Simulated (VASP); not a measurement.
Here is a VASP 6.6.1 calculation.

POSCAR

```
TiO2
1.0
    4.5998373239      0.0000000000      0.0000000000
    0.0000000000      4.5998373239      0.0000000000
    0.0000000000      0.0000000000      2.9592135600
Ti O
2 4
Direct
    0.5000000000      0.5000000000      0.0000000000
    0.0000000000      0.0000000000      0.5000000000
    0.6956786800      0.6956786800      0.5000000000
    0.8043213200      0.1956786800      0.0000000000
    0.1956786800      0.8043213200      0.0000000000
    0.3043213200      0.3043213200      0.5000000000
```

Contents of INCAR.step1:

```
  ALGO = Normal
  EDIFF = 1E-4
  ENCUT = 520
  GGA = PE
  ISMEAR = 0
  ISPIN = 2
  LASPH = True
  LCHARG = False
  LMAXMIX = 4
  LREAL = False
  LWAVE = True
  MAGMOM = 1 1 0 0 0 0
  NBANDS = 37
  NELM = 150
  PREC = Accurate
  SIGMA = 0.1
```

Contents of INCAR.step2:

```
  ALGO = Normal
  EDIFF = 1E-6
  ENCUT = 520
  ISIF = 2
  ISMEAR = 0
  ISPIN = 2
  ISTART = 1
  LASPH = True
  LCHARG = True
  LELF = True
  LMAXMIX = 4
  LMIXTAU = True
  LORBIT = 11
  LREAL = False
  LVHAR = True
  LWAVE = False
  MAGMOM = 1 1 0 0 0 0
  METAGGA = R2SCAN
  NBANDS = 37
  NELM = 150
  PREC = Accurate
  SIGMA = 0.1
```

File KPOINTS:

```
k-points
0
Gamma
  4 4 6
```

Potentials or basis: VASP PAW PBE potentials, release 64 (Ti_sv, O).

The run is started by

```sh
$ cat potpaw_PBE.64/Ti_sv/POTCAR potpaw_PBE.64/O/POTCAR > POTCAR
$ cp INCAR.step1 INCAR
$ mpirun -np 1 vasp_std > vasp.out
$ cp INCAR.step2 INCAR
$ mpirun -np 1 vasp_std > vasp.out
```

Question: What does it give for the pressure?

Answer: 0.3 GPa.

Question: What does it give for the band gap on the k mesh?

Answer: 2.21 eV.

Question: Predict the largest force.

Answer: 0.024 eV/Å.

Question: Estimate the net moment.

Answer: 0.00 μB per cell.

Stress tensor (GPa, compression positive):
```
0.24 0.00 0.00
0.00 0.24 0.00
0.00 0.00 0.38
```

Caveat: the PAW data sets were made with another functional, which shifts forces and pressure a little. A k mesh can miss the band edges.

Time and hardware: the r2SCAN single point behind this (6 atoms in its input) needed 5.3 min of wall time on one MPI rank of Intel Xeon Platinum 8488C (Sapphire Rapids). The host was shared with other jobs.
